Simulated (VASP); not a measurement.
# CsPbI2Br (P4/mmm) in VASP: settings compared

CsPbI2Br is run at these levels: PBE, r2SCAN; tasks: single point.

Program: VASP 6.6.1. These are calculated values, not measurements. Logs are shortened: lines on timing, memory, paths and dates and some standing lists are left out, and cuts for length are marked.

**1. The cell of the first run**

Symmetry: P4/mmm, No. 123, tetragonal system. Conventional cell: a = 6.365 Å, b = 6.365 Å, c = 5.924 Å, α = 90.00°, β = 90.00°, γ = 90.00°. Cs (site symmetry 4/mmm) has 8 I at 4.35 Å and 4 Br at 4.50 Å and 8 Pb at 5.39 Å and 2 Cs at 5.92 Å within 6.0 Å. Within 3.9 Å of Pb (site symmetry 4/mmm) lie 2 Br at 2.96 Å and 4 I at 3.18 Å. Within 4.6 Å of I (site symmetry mmm) lie 2 Pb at 3.18 Å and 4 Cs at 4.35 Å and 4 Br at 4.35 Å and 4 I at 4.50 Å. Br (site symmetry 4/mmm) has 2 Pb at 2.96 Å within 3.9 Å.

**2. Single point, PBE**

File INCAR:

```
  PREC = Accurate
  ENCUT = 520
  EDIFF = 1E-6
  ISMEAR = -1
  SIGMA = 0.02
  LREAL = F
  LASPH = T
  NELM = 60
  ALGO = Normal
  ISIF = 2
  LWAVE = F
  LCHARG = F
  GGA = PE
  NBANDS = 30
```

File KPOINTS:

```
regular mesh
0
Gamma
  4 4 4
```

File POSCAR:

```
CsPbI2Br
1.0
    6.3651183497      0.0000000000      0.0000000000
    0.0000000000      6.3651183497      0.0000000000
    0.0000000000      0.0000000000      5.9242421599
Cs Pb I Br
1 1 2 1
Direct
    0.5000000000      0.5000000000      0.5000000000
    0.0000000000      0.0000000000      0.0000000000
    0.0000000000      0.5000000000      0.0000000000
    0.5000000000      0.0000000000      0.0000000000
    0.0000000000      0.0000000000      0.5000000000
```

Potentials or basis: VASP PAW PBE potentials, release 64 (Cs_sv, Pb_d, I, Br).

Started as:

```sh
> cat potpaw_PBE.64/Cs_sv/POTCAR potpaw_PBE.64/Pb_d/POTCAR potpaw_PBE.64/I/POTCAR potpaw_PBE.64/Br/POTCAR > POTCAR
> mpirun -np 1 vasp_std > vasp.out
```

OUTCAR:

```text
PREC = Accurate
   ENCUT = 520
   EDIFF = 1E-6
   ISMEAR = -1
   LREAL = F
   LASPH = T
   NELM = 60
   ISIF = 2
   GGA = PE

 ion  position               nearest neighbor table
   1  0.500  0.500  0.500-
   2  0.000  0.000  0.000-   5 2.96   5 2.96   3 3.18   4 3.18   3 3.18   4 3.18
   3  0.000  0.500  0.000-   2 3.18   2 3.18
   4  0.500  0.000  0.000-   2 3.18   2 3.18
   5  0.000  0.000  0.500-   2 2.96   2 2.96

  LATTYP: Found a simple tetragonal cell.
 ALAT       =     6.3651183497
 C/A-ratio  =     0.9307355864

  Lattice vectors:

 A1 = (   6.3651183497,   0.0000000000,   0.0000000000)
 A2 = (   0.0000000000,   6.3651183497,   0.0000000000)
 A3 = (   0.0000000000,   0.0000000000,   5.9242421599)

Analysis of symmetry for initial positions (statically):
=====================================================================
 Subroutine PRICEL returns:
 Original cell was already a primitive cell.

 Routine SETGRP: Setting up the symmetry group for a
 simple tetragonal supercell.

 Subroutine GETGRP returns: Found 16 space group operations
 (whereof 16 operations were pure point group operations)
 out of a pool of 16 trial point group operations.

The static configuration has the point symmetry D_4h.

Analysis of symmetry for dynamics (positions and initial velocities):
=====================================================================
 Subroutine PRICEL returns:
 Original cell was already a primitive cell.

 Routine SETGRP: Setting up the symmetry group for a
 simple tetragonal supercell.

 Subroutine GETGRP returns: Found 16 space group operations
 (whereof 16 operations were pure point group operations)
 out of a pool of 16 trial point group operations.

The dynamic configuration has the point symmetry D_4h.

 Subroutine INISYM returns: Found 16 space group operations
 (whereof 16 operations are pure point group operations),
 and found     1 'primitive' translations

----------------------------------------------------------------------------------------

                                     Primitive cell

  volume of cell :     240.0191

  direct lattice vectors                    reciprocal lattice vectors
     6.365118350  0.000000000  0.000000000     0.157106270  0.000000000  0.000000000
     0.000000000  6.365118350  0.000000000     0.000000000  0.157106270  0.000000000
     0.000000000  0.000000000  5.924242160     0.000000000  0.000000000  0.168797961

  length of vectors
     6.365118350  6.365118350  5.924242160     0.157106270  0.157106270  0.168797961

  position of ions in fractional coordinates (direct lattice)
     0.500000000  0.500000000  0.500000000
     0.000000000  0.000000000  0.000000000
     0.000000000  0.500000000  0.000000000
     0.500000000  0.000000000  0.000000000
     0.000000000  0.000000000  0.500000000

  ion indices of the primitive-cell ions
   primitive index   ion index
                 1           1
                 2           2
                 3           3
                 4           4
                 5           5

----------------------------------------------------------------------------------------

 KPOINTS: regular mesh

Automatic generation of k-mesh.
 Grid dimensions read from file:
 generate k-points for:    4    4    4

 Generating k-lattice:

  Cartesian coordinates                     Fractional coordinates (reciprocal lattice)
     0.039276567  0.000000000  0.000000000     0.250000000  0.000000000  0.000000000
     0.000000000  0.039276567  0.000000000     0.000000000  0.250000000  0.000000000
     0.000000000  0.000000000  0.042199490     0.000000000  0.000000000  0.250000000

  Length of vectors
     0.039276567  0.039276567  0.042199490

  Shift w.r.t. Gamma in fractional coordinates (k-lattice)
     0.000000000  0.000000000  0.000000000

 Subroutine IBZKPT returns following result:
 ===========================================

 Found     18 irreducible k-points:

 Following reciprocal coordinates:
            Coordinates               Weight
  0.000000  0.000000  0.000000      1.000000
  0.250000  0.000000  0.000000      4.000000
  0.500000  0.000000  0.000000      2.000000
  0.250000  0.250000  0.000000      4.000000
  0.500000  0.250000  0.000000      4.000000
  0.500000  0.500000  0.000000      1.000000
[... 10 lines left out ...]
  0.500000  0.250000  0.500000      4.000000
  0.500000  0.500000  0.500000      1.000000
   k-points           NKPTS =     18   k-points in BZ     NKDIM =     18   number of bands    NBANDS=     30
   number of dos      NEDOS =    301   number of ions     NIONS =      5
   total plane-waves  NPLWV = 110592
   dimension x,y,z NGX =    48 NGY =   48 NGZ =   48
   dimension x,y,z NGXF=    96 NGYF=   96 NGZF=   96
   ions per type =               1   1   2   1
   NGX,Y,Z   is equivalent  to a cutoff of  12.54, 12.54, 13.47 a.u.
   NGXF,Y,Z  is equivalent  to a cutoff of  25.07, 25.07, 26.94 a.u.
 SYSTEM =  unknown system
   PREC   = accura    normal or accurate (medium, high low for compatibility)
   ISTART =      0    job   : 0-new  1-cont  2-samecut
   ICHARG =      2    charge: 1-file 2-atom 10-const
   ISPIN  =      1    spin polarized calculation?
   LNONCOLLINEAR =      F non collinear calculations
   LSORBIT =      F    spin-orbit coupling
   LASPH  =      T    aspherical Exc in radial PAW
   ENCUT  =  520.0 eV  38.22 Ry    6.18 a.u.  11.83 11.83 11.02*2*pi/ulx,y,z
   NELM   =     60;   NELMIN=  2; NELMDL= -5     # of ELM steps
   EDIFF  = 0.1E-05   stopping-criterion for ELM
   LREAL  =      F    real-space projection
[... 7 lines left out ...]
   TEBEG  =    0.0;   TEEND  =   0.0 temperature during run
   PSTRESS=    0.0 pullay stress
   NELECT =      44.0000    total number of electrons
   NUPDOWN=      -1.0000    fix difference up-down
   EMIN   =  10.00;   EMAX   =-10.00  energy-range for DOS
   EFERMI =   0.00;   METHOD = LEGACY
   ISMEAR =    -1;   SIGMA  =   0.02  broadening in eV -4-tet -1-fermi 0-gaus
   EFERMI_NEDOS =   21; number of points for ismear=-14 and -15
   IALGO  =     38    algorithm
   IMIX   =      4    mixing-type and parameters
     AMIX     =   0.40;   BMIX     =  1.00
     AMIX_MAG =   1.60;   BMIX_MAG =  1.00
  volume/ion in A,a.u.               =      48.00       323.95
  Fermi-wavevector in a.u.,A,eV,Ry     =   0.929988  1.757422 11.767364  0.864877
  Thomas-Fermi vector in A             =   2.056328
   LORBIT       =      0    0 simple, 1 ext, 2 COOP (PROOUT), +10 PAW based schemes
   GGA     = PE    functional components
   LHFCALC =     F    Hartree Fock is set to
   AEXX    =    0.0000 exact exchange contribution
   IVDW    =     0    specifies the selected vdW correction
   LEPSILON=     F    determine dielectric tensor
   LRPA    =     F    only Hartree local field effects (RPA)
 non-spin polarized calculation
  energy-cutoff  :      520.00
  volume of cell :      240.02
 maximum number of plane-waves:      6512
 NGX is ok and might be reduce to    48

 number of electron      43.9999995 magnetization

 Free energy of the ion-electron system (eV)
  ---------------------------------------------------
  ext. energy  EPLUGINS =         0.00000000
  ---------------------------------------------------
  free energy    TOTEN  =       -14.61942792 eV

  energy without entropy =      -14.61942792  energy(sigma->0) =      -14.61942792

 E-fermi :   1.8122     XC(G=0):  -7.3540

 val. band max:        1.3500965345   @ k =   0.5000   0.5000   0.5000
 cond. band min:       2.7750320719   @ k =   0.5000   0.5000   0.5000
 fundamental gap:      1.4249355374
 Fermi energy:         1.8122278061

 k-point     1 :       0.0000    0.0000    0.0000
  band No.  band energies     occupation
      1     -20.0530      2.00000
      2     -15.3953      2.00000
      3     -15.3692      2.00000
      4     -15.3142      2.00000
      5     -15.2968      2.00000
      6     -15.2968      2.00000
[... 22 lines left out ...]
     29       6.9023      0.00000
     30       6.9028      0.00000

 k-point     2 :       0.2500    0.0000    0.0000
  band No.  band energies     occupation
      1     -20.0529      2.00000
      2     -15.3942      2.00000
      3     -15.3649      2.00000
      4     -15.3145      2.00000
      5     -15.2971      2.00000
      6     -15.2968      2.00000
[... 22 lines left out ...]
     29       6.4443      0.00000
     30       6.9157      0.00000

 k-point     3 :       0.5000    0.0000    0.0000
  band No.  band energies     occupation
      1     -20.0528      2.00000
      2     -15.3935      2.00000
      3     -15.3602      2.00000
      4     -15.3147      2.00000
      5     -15.2973      2.00000
      6     -15.2968      2.00000
[... 22 lines left out ...]
     29       6.6051      0.00000
     30       7.3693      0.00000

 k-point     4 :       0.2500    0.2500    0.0000
  band No.  band energies     occupation
      1     -20.0528      2.00000
      2     -15.3929      2.00000
      3     -15.3608      2.00000
      4     -15.3147      2.00000
      5     -15.2971      2.00000
      6     -15.2971      2.00000
[... 22 lines left out ...]
     29       6.7859      0.00000
     30       6.8771      0.00000

 k-point     5 :       0.5000    0.2500    0.0000
  band No.  band energies     occupation
      1     -20.0527      2.00000
      2     -15.3918      2.00000
      3     -15.3564      2.00000
      4     -15.3150      2.00000
      5     -15.2973      2.00000
      6     -15.2971      2.00000
[... 22 lines left out ...]
     29       6.9110      0.00000
     30       7.2113      0.00000
[... 328 lines left out ...]
     29       7.1816      0.00000
     30       7.5062      0.00000

 k-point    16 :       0.2500    0.2500    0.5000
  band No.  band energies     occupation
      1     -20.0521      2.00000
      2     -15.3608      2.00000
      3     -15.3403      2.00000
      4     -15.3147      2.00000
      5     -15.2979      2.00000
      6     -15.2979      2.00000
[... 22 lines left out ...]
     29       7.0234      0.00000
     30       7.1126      0.00000

 k-point    17 :       0.5000    0.2500    0.5000
  band No.  band energies     occupation
      1     -20.0520      2.00000
      2     -15.3569      2.00000
      3     -15.3385      2.00000
      4     -15.3150      2.00000
      5     -15.2981      2.00000
      6     -15.2979      2.00000
[... 22 lines left out ...]
     29       6.6444      0.00000
     30       7.1965      0.00000

 k-point    18 :       0.5000    0.5000    0.5000
  band No.  band energies     occupation
      1     -20.0519      2.00000
      2     -15.3522      2.00000
      3     -15.3374      2.00000
      4     -15.3152      2.00000
      5     -15.2981      2.00000
      6     -15.2981      2.00000
[... 22 lines left out ...]
     29       6.4597      0.00000
     30       7.3039      0.00000

------------------------ aborting loop because EDIFF is reached ----------------------------------------

  FORCE on cell =-STRESS in cart. coord.  units (eV):
  Direction    XX          YY          ZZ          XY          YZ          ZX
  --------------------------------------------------------------------------------------
  -------------------------------------------------------------------------------------
  Total        0.7162496      0.7162496      0.8425638      0.0000000      0.0000000      0.0000000
  in kB        4.7811154      4.7811154      5.6242889      0.0000000      0.0000000      0.0000000
  external PRESSURE =       5.0621732 kB  Pullay stress =       0.0000000 kB

 VOLUME and BASIS-vectors are now :
 -----------------------------------------------------------------------------
  energy-cutoff  :      520.00
  volume of cell :      240.02
      direct lattice vectors                 reciprocal lattice vectors
     6.365118350  0.000000000  0.000000000     0.157106270  0.000000000  0.000000000
     0.000000000  6.365118350  0.000000000     0.000000000  0.157106270  0.000000000
     0.000000000  0.000000000  5.924242160     0.000000000  0.000000000  0.168797961

 POSITION                                       TOTAL-FORCE (eV/Angst)
 -----------------------------------------------------------------------------------
      3.18256      3.18256      2.96212         0.000000      0.000000      0.000000
      0.00000      0.00000      0.00000         0.000000      0.000000      0.000000
      0.00000      3.18256      0.00000         0.000000      0.000000      0.000000
      3.18256      0.00000      0.00000         0.000000      0.000000      0.000000
      0.00000      0.00000      2.96212         0.000000      0.000000      0.000000
 -----------------------------------------------------------------------------------
    total drift:                                0.000000     -0.000000      0.000000

  FREE ENERGIE OF THE ION-ELECTRON SYSTEM (eV)
  ---------------------------------------------------
  free  energy   TOTEN  =       -14.6194279214 eV

  energy  without entropy=      -14.6194279214  energy(sigma->0) =      -14.61942792
```

Run time: 1.7 min. Hardware: 1 thread of Intel Xeon Platinum 8259CL at 2.50GHz (Skylake/Cascade Lake), shared host; peak memory 0.41 GiB.

Results:

| Property | Result |
| --- | --- |
| Free energy | -14.6194 eV |
| Pressure | 0.5 GPa |
| Band gap on the k mesh | 1.42 eV |

Stress tensor (GPa, compression positive):
```
0.48 0.00 0.00
0.00 0.48 0.00
0.00 0.00 0.56
```

Caveat: spin-orbit coupling is left out, which moves the levels of the heavy elements.

[end of part 1 of 2]
